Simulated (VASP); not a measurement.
# Se (I4_1/amd) in VASP: a series of runs

Runs on Se. Level: r2SCAN. Tasks: single point, relaxation of cell and atoms.

All numbers are computed with VASP 6.6.1; they aren't measurements. Logs are shortened: lines on timing, memory, paths and dates and some standing lists are left out, and cuts for length are marked.

**1. The cell of the first run**

It takes space group I4_1/amd (No. 141, tetragonal). The conventional cell has a = 5.383 Å, b = 5.383 Å, c = 3.109 Å, α = 90.00°, β = 90.00°, γ = 90.00°. Within 3.7 Å of Se (site symmetry -4m2) lie 10 Se at 2.80 to 3.56 Å.

**2. Single point, r2SCAN**

Contents of POSCAR:

```
Se
1.0
   -2.6916888553      2.6916888553      1.5544428206
    2.6916888553     -2.6916888553      1.5544428206
    2.6916888553      2.6916888553     -1.5544428206
Se
2
Direct
    0.0000000000      0.0000000000      0.0000000000
    0.7500000000      0.2500000000      0.5000000000
```

Contents of INCAR.step1:

```
SYSTEM = Se
PREC = Accurate
ENCUT = 520
ISMEAR = 0
SIGMA = 0.1
LREAL = .False.
LASPH = .True.
NELM = 100
NBANDS = 13
GGA = PE
ALGO = Normal
EDIFF = 1E-4
LWAVE = .True.
LCHARG = .False.
```

Contents of INCAR.step2:

```
SYSTEM = Se
PREC = Accurate
ENCUT = 520
EDIFF = 1E-6
ISMEAR = 0
SIGMA = 0.1
LREAL = .False.
LASPH = .True.
NELM = 100
ALGO = Normal
ISIF = 2
LWAVE = .False.
LCHARG = .True.
METAGGA = R2SCAN
LMIXTAU = .True.
LELF = .True.
LVHAR = .True.
NBANDS = 13
ISTART = 1
```

Contents of KPOINTS:

```
Automatic mesh
0
Gamma
  6 6 6
  0 0 0
```

Potentials or basis: VASP PAW PBE potentials, release 64 (Se).

The run is started by

```console
> cat potpaw_PBE.64/Se/POTCAR > POTCAR
> cp INCAR.step1 INCAR
> mpirun -np 1 vasp_std > vasp.out
> cp INCAR.step2 INCAR
> mpirun -np 1 vasp_std > vasp.out
```

OUTCAR:

```text
SYSTEM = Se
   PREC = Accurate
   ENCUT = 520
   EDIFF = 1E-6
   ISMEAR = 0
   LREAL = .False.
   LASPH = .True.
   NELM = 100
   ISIF = 2
   METAGGA = R2SCAN
   ISTART = 1

 ion  position               nearest neighbor table
   1  0.000  0.000  0.000-
   2  0.750  0.250  0.500-

  LATTYP: Found a body centered tetragonal cell.
 ALAT       =     5.3833777106
 C/A-ratio  =     0.5774972161

  Lattice vectors:

 A1 = (  -2.6916888553,   2.6916888553,   1.5544428206)
 A2 = (   2.6916888553,  -2.6916888553,   1.5544428206)
 A3 = (   2.6916888553,   2.6916888553,  -1.5544428206)

Analysis of symmetry for initial positions (statically):
=====================================================================
 Subroutine PRICEL returns:
 Original cell was already a primitive cell.

 Routine SETGRP: Setting up the symmetry group for a
 body centered tetragonal supercell.

 Subroutine GETGRP returns: Found 16 space group operations
 (whereof  8 operations were pure point group operations)
 out of a pool of 16 trial point group operations.

The static configuration has the point symmetry D_2d.
 The point group associated with its full space group is D_4h.

Analysis of symmetry for dynamics (positions and initial velocities):
=====================================================================
 Subroutine PRICEL returns:
 Original cell was already a primitive cell.

 Routine SETGRP: Setting up the symmetry group for a
 body centered tetragonal supercell.

 Subroutine GETGRP returns: Found 16 space group operations
 (whereof  8 operations were pure point group operations)
 out of a pool of 16 trial point group operations.

The dynamic configuration has the point symmetry D_2d.
 The point group associated with its full space group is D_4h.

 Subroutine INISYM returns: Found 16 space group operations
 (whereof  8 operations are pure point group operations),
 and found     1 'primitive' translations

----------------------------------------------------------------------------------------

                                     Primitive cell

  volume of cell :      45.0489

  direct lattice vectors                    reciprocal lattice vectors
    -2.691688855  2.691688855  1.554442821     0.000000000  0.185756983  0.321658663
     2.691688855 -2.691688855  1.554442821     0.185756983  0.000000000  0.321658663
     2.691688855  2.691688855 -1.554442821     0.185756983  0.185756983  0.000000000

  length of vectors
     4.111772157  4.111772157  4.111772157     0.371443067  0.371443067  0.262700044

  position of ions in fractional coordinates (direct lattice)
     0.000000000  0.000000000  0.000000000
     0.750000000  0.250000000  0.500000000

  ion indices of the primitive-cell ions
   primitive index   ion index
                 1           1
                 2           2

----------------------------------------------------------------------------------------

 KPOINTS: Automatic mesh

Automatic generation of k-mesh.
 Grid dimensions read from file:
 generate k-points for:    6    6    6

 Generating k-lattice:

  Cartesian coordinates                     Fractional coordinates (reciprocal lattice)
     0.000000000  0.030959497  0.053609777     0.166666667  0.000000000  0.000000000
     0.030959497  0.000000000  0.053609777     0.000000000  0.166666667  0.000000000
     0.030959497  0.030959497  0.000000000     0.000000000  0.000000000  0.166666667

  Length of vectors
     0.061907178  0.061907178  0.043783341

  Shift w.r.t. Gamma in fractional coordinates (k-lattice)
     0.000000000  0.000000000  0.000000000

 Subroutine IBZKPT returns following result:
 ===========================================

 Found     30 irreducible k-points:

 Following reciprocal coordinates:
            Coordinates               Weight
  0.000000  0.000000  0.000000      1.000000
  0.166667  0.000000  0.000000      8.000000
  0.333333  0.000000 -0.000000      8.000000
  0.500000 -0.000000  0.000000      4.000000
  0.166667  0.166667  0.000000      8.000000
  0.333333  0.166667 -0.000000     16.000000
[... 16 lines left out ...]
 -0.333333 -0.333333  0.166667      8.000000
 -0.166667 -0.333333  0.166667      8.000000
 [... further k-points ...]
   k-points           NKPTS =     30   k-points in BZ     NKDIM =     30   number of bands    NBANDS=     13
   number of dos      NEDOS =    301   number of ions     NIONS =      2
   total plane-waves  NPLWV =  32768
   dimension x,y,z NGX =    32 NGY =   32 NGZ =   32
   dimension x,y,z NGXF=    64 NGYF=   64 NGZF=   64
   ions per type =               2
   NGX,Y,Z   is equivalent  to a cutoff of  12.94, 12.94, 12.94 a.u.
   NGXF,Y,Z  is equivalent  to a cutoff of  25.88, 25.88, 25.88 a.u.
 SYSTEM =  Se
   PREC   = accura    normal or accurate (medium, high low for compatibility)
   ISTART =      1    job   : 0-new  1-cont  2-samecut
   ICHARG =      0    charge: 1-file 2-atom 10-const
   ISPIN  =      1    spin polarized calculation?
   LNONCOLLINEAR =      F non collinear calculations
   LSORBIT =      F    spin-orbit coupling
   LASPH  =      T    aspherical Exc in radial PAW
   ENCUT  =  520.0 eV  38.22 Ry    6.18 a.u.   7.65  7.65  7.65*2*pi/ulx,y,z
   NELM   =    100;   NELMIN=  2; NELMDL=  0     # of ELM steps
   EDIFF  = 0.1E-05   stopping-criterion for ELM
   LREAL  =      F    real-space projection
   EDIFFG = 0.1E-04   stopping-criterion for IOM
   NSW    =      0    number of steps for IOM
   IBRION =     -1    ionic relax: 0-MD 1-quasi-New 2-CG
   NFREE  =      0    steps in history (QN), initial steepest desc. (CG)
   ISIF   =      2    stress and relaxation
   ISYM   =      2    0-nonsym 1-usesym 2-fastsym
   POTIM  = 0.5000    time-step for ionic-motion
   TEBEG  =    0.0;   TEEND  =   0.0 temperature during run
   PSTRESS=    0.0 pullay stress
   NELECT =      12.0000    total number of electrons
   NUPDOWN=      -1.0000    fix difference up-down
   EMIN   =  10.00;   EMAX   =-10.00  energy-range for DOS
   EFERMI =   0.00;   METHOD = LEGACY
   ISMEAR =     0;   SIGMA  =   0.10  broadening in eV -4-tet -1-fermi 0-gaus
   EFERMI_NEDOS =   21; number of points for ismear=-14 and -15
   IALGO  =     38    algorithm
   IMIX   =      4    mixing-type and parameters
     AMIX     =   0.40;   BMIX     =  1.00
     AMIX_MAG =   1.60;   BMIX_MAG =  1.00
  volume/ion in A,a.u.               =      22.52       152.00
  Fermi-wavevector in a.u.,A,eV,Ry     =   1.053353  1.990548 15.096367  1.109552
  Thomas-Fermi vector in A             =   2.188471
   LORBIT       =      0    0 simple, 1 ext, 2 COOP (PROOUT), +10 PAW based schemes
   METAGGA = R2SCAN    functional components
   LHFCALC =     F    Hartree Fock is set to
   AEXX    =    0.0000 exact exchange contribution
   IVDW    =     0    specifies the selected vdW correction
   LEPSILON=     F    determine dielectric tensor
   LRPA    =     F    only Hartree local field effects (RPA)
 non-spin polarized calculation
 Gauss-broadening in eV      SIGMA  =   0.10
  energy-cutoff  :      520.00
  volume of cell :       45.05
 maximum number of plane-waves:      1253
 NGX is ok and might be reduce to    32

 number of electron      11.9999999 magnetization

 Free energy of the ion-electron system (eV)
  ---------------------------------------------------
  ext. energy  EPLUGINS =         0.00000000
  ---------------------------------------------------
  free energy    TOTEN  =       -27.60181514 eV

  energy without entropy =      -27.59847615  energy(sigma->0) =      -27.60014564

 E-fermi :   4.5977     XC(G=0): -10.4857

 val. band max:        4.4984376251   @ k =   0.5000   0.5000   0.1667
 cond. band min:       4.6734877992   @ k =   0.5000  -0.0000   0.0000
 fundamental gap:      0.1750501740
 Fermi energy:         4.5976844324

 k-point     1 :       0.0000    0.0000    0.0000
  band No.  band energies     occupation
      1     -12.0824      2.00000
      2      -6.8868      2.00000
      3      -0.3435      2.00000
      4      -0.3435      2.00000
      5       5.5576      0.00000
      6       5.6414      0.00000
      7       6.4585      0.00000
      8       6.4585      0.00000
      9       8.3304      0.00000
     10      13.6348      0.00000
     11      14.2465      0.00000
     12      14.2790      0.00000
     13      15.4422      0.00000

 k-point     2 :       0.1667    0.0000    0.0000
  band No.  band energies     occupation
      1     -11.6471      2.00000
      2      -7.0049      2.00000
      3      -0.3233      2.00000
      4       0.3635      2.00000
      5       3.4175      2.00000
      6       3.8873      2.00000
      7       5.8007      0.00000
      8       6.2929      0.00000
      9       9.2172      0.00000
     10      13.2281      0.00000
     11      14.1715      0.00000
     12      15.0218      0.00000
     13      16.4223      0.00000

 k-point     3 :       0.3333    0.0000   -0.0000
  band No.  band energies     occupation
      1     -10.4945      2.00000
      2      -7.2900      2.00000
      3      -0.1940      2.00000
      4       0.0735      2.00000
      5       0.9887      2.00000
      6       2.7970      2.00000
      7       4.8369      0.00072
      8       5.5944      0.00000
      9      11.3453      0.00000
     10      11.6258      0.00000
     11      13.6716      0.00000
     12      16.1871      0.00000
     13      17.2710      0.00000
[... 305 lines left out ...]
 k-point    23 :      -0.3333   -0.3333    0.1667
  band No.  band energies     occupation
      1      -9.4020      2.00000
      2      -8.3186      2.00000
      3      -1.4436      2.00000
      4      -0.6370      2.00000
      5       0.3433      2.00000
      6       2.4184      2.00000
      7       6.5804      0.00000
      8       6.6852      0.00000
      9      12.9173      0.00000
     10      13.2116      0.00000
     11      16.1314      0.00000
     12      17.4165      0.00000
     13      18.3952      0.00000

 k-point    24 :      -0.1667   -0.3333    0.1667
  band No.  band energies     occupation
      1      -9.8084      2.00000
      2      -7.1580      2.00000
      3      -1.1874      2.00000
      4      -0.1460      2.00000
      5       0.5698      2.00000
      6       1.1752      2.00000
      7       5.4844      0.00000
      8       5.7968      0.00000
      9      12.1764      0.00000
     10      12.1864      0.00000
     11      13.5599      0.00000
     12      17.4878      0.00000
     13      17.7290      0.00000

 [... further k-points ...]
[... 5 lines left out ...]
  --------------------------------------------------------------------------------------
  -------------------------------------------------------------------------------------
  Total       -0.0374963     -0.0374963      0.0101347      0.0000000     -0.0000000      0.0000000
  in kB       -1.3335650     -1.3335650      0.3604421      0.0000000     -0.0000000      0.0000000
  external PRESSURE =      -0.7688959 kB  Pullay stress =       0.0000000 kB

 VOLUME and BASIS-vectors are now :
 -----------------------------------------------------------------------------
  energy-cutoff  :      520.00
  volume of cell :       45.05
      direct lattice vectors                 reciprocal lattice vectors
    -2.691688855  2.691688855  1.554442821     0.000000000  0.185756983  0.321658663
     2.691688855 -2.691688855  1.554442821     0.185756983  0.000000000  0.321658663
     2.691688855  2.691688855 -1.554442821     0.185756983  0.185756983  0.000000000

 POSITION                                       TOTAL-FORCE (eV/Angst)
 -----------------------------------------------------------------------------------
      0.00000      0.00000      0.00000        -0.000000      0.000000     -0.000000
      0.00000      2.69169      0.77722         0.000000     -0.000000      0.000000
 -----------------------------------------------------------------------------------
    total drift:                                0.000000     -0.000000      0.000000

  FREE ENERGIE OF THE ION-ELECTRON SYSTEM (eV)
  ---------------------------------------------------
  free  energy   TOTEN  =       -27.6018151351 eV

  energy  without entropy=      -27.5984761541  energy(sigma->0) =      -27.60014564
```

Wall time 2.2 min (1 thread of Oxide Virtual Turin-like, shared host); peak memory 0.15 GiB.

Results:

* Free energy: -27.6018 eV
* Pressure: -0.1 GPa
* Band gap on the k mesh: zero (bands 6 and 7 overlap by 1.61 eV)

Caveat: the k points lie up to 0.39 Å⁻¹ apart, too coarse for converged energies and pressures of a metal; the PAW data sets were made with another functional, which shifts forces and pressure a little.

**3. Relaxation of cell and atoms, r2SCAN**

This run uses another cell than the first one, of 27.08 Å³/atom.

Contents of POSCAR:

```
Se
1.0
   -2.9168893579      2.9168893579      1.5912169889
    2.9168893579     -2.9168893579      1.5912169889
    2.9168893579      2.9168893579     -1.5912169889
Se
2
Direct
    0.0000000000      0.0000000000      0.0000000000
    0.7500000000      0.2500000000      0.5000000000
```

Contents of INCAR.step1:

```
SYSTEM = Se
PREC     = Accurate       ! precision mode
ENCUT    = 600            ! plane-wave cutoff, eV
ISMEAR   = 0              ! smearing method
SIGMA    = 0.1            ! smearing width, eV
LREAL    = .FALSE.        ! projectors in reciprocal space
LASPH    = .TRUE.         ! aspherical terms in the spheres
NELM     = 60             ! most SCF steps
GGA      = PE             ! functional
ALGO     = Normal         ! electronic algorithm
EDIFF    = 1E-4           ! SCF threshold, eV
LWAVE    = .TRUE.         ! write WAVECAR
LCHARG   = .FALSE.        ! write CHGCAR
```

Contents of INCAR.step2:

```
SYSTEM = Se
PREC     = Accurate       ! precision mode
ENCUT    = 600            ! plane-wave cutoff, eV
EDIFF    = 1E-7           ! SCF threshold, eV
ISMEAR   = 0              ! smearing method
SIGMA    = 0.1            ! smearing width, eV
LREAL    = .FALSE.        ! projectors in reciprocal space
LASPH    = .TRUE.         ! aspherical terms in the spheres
NELM     = 60             ! most SCF steps
ALGO     = Normal         ! electronic algorithm
ISIF     = 3              ! what is computed and relaxed
LWAVE    = .FALSE.        ! write WAVECAR
LCHARG   = .FALSE.        ! write CHGCAR
METAGGA  = R2SCAN         ! meta-GGA
LMIXTAU  = .TRUE.       
IBRION   = 2              ! ionic algorithm
NSW      = 90             ! ionic steps
EDIFFG   = -0.04          ! ionic threshold
ISTART   = 1
```

Contents of KPOINTS:

```
regular mesh
0
G
  6 6 6
  0 0 0
```

Potentials or basis: VASP PAW PBE potentials, release 64 (Se).

The run is started by

```console
> cat potpaw_PBE.64/Se/POTCAR > POTCAR
> cp INCAR.step1 INCAR
> mpirun -np 1 vasp_std > vasp.out
> cp INCAR.step2 INCAR
> mpirun -np 1 vasp_std > vasp.out
```

Wall time 18 min (1 thread of Oxide Virtual Turin-like, shared host); peak memory 0.2 GiB.

The run converged. Its results:

```
Free energy                           : -27.6043 eV
Relaxed volume                        : 22.55 Å³/atom
Relaxed cell                          : a = 4.109 Å, b = 4.109 Å, c = 4.109 Å, α = 98.30°, β = 98.30°, γ = 135.34°
Space group after relaxing (to 0.1 Å) : I4_1/amd (No. 141)
Energy gained by relaxing             : 175.6 meV/atom
Ionic steps                           : 6
Pressure after relaxing               : -0.1 GPa
Band gap on the k mesh                : zero (bands 6 and 7 overlap by 1.53 eV)
```

Step by step:
| step | energy change (eV) | largest force (eV/Å) | pressure (GPa) | volume (Å³) |
| --- | --- | --- | --- | --- |
| 1 | 0.0000 | 0.0000 | -9.18 | 54.15 |
| 2 | -0.3273 | 0.0000 | 3.70 | 42.86 |
| 3 | -0.3470 | 0.0000 | 0.22 | 44.64 |
| 4 | -0.3469 | 0.0000 | -0.07 | 44.82 |
| 5 | -0.3497 | 0.0000 | -0.11 | 44.92 |
| 6 | -0.3512 | 0.0000 | -0.08 | 45.10 |

Final structure:
```
CELL_PARAMETERS angstrom
-2.68746 2.68746 1.56118
2.68746 -2.68746 1.56118
2.68746 2.68746 -1.56118
ATOMIC_POSITIONS crystal
Se 0.00000 0.00000 0.00000
Se 0.75000 0.25000 0.50000
```

Levels at points of the mesh, in eV from the Fermi level:
```
           k point  band 4  band 5  band 6  band 7  band 8  band 9
(0.00, 0.00, 0.00)   -4.94    0.88    0.97    1.87    1.87    3.74
(0.50, 0.00, 0.00)   -4.71   -4.38   -1.20    0.08    0.48    7.26
(0.50, 0.50, 0.00)   -2.78   -2.23   -2.23    1.10    1.10    8.10
(0.50, 0.50, 0.50)   -7.16    0.33    0.33    3.60    3.60    9.86
```

Caveat: the k points lie up to 0.39 Å⁻¹ apart in the final cell, too coarse for converged energies and pressures of a metal; the volume moved by over 15 % at a fixed basis, so the end points are rough; the PAW data sets were made with another functional, which shifts forces and pressure a little.

[end of part 1 of 2]

The gap in the log of VASP goes by the Fermi energy; the results here count the filled bands.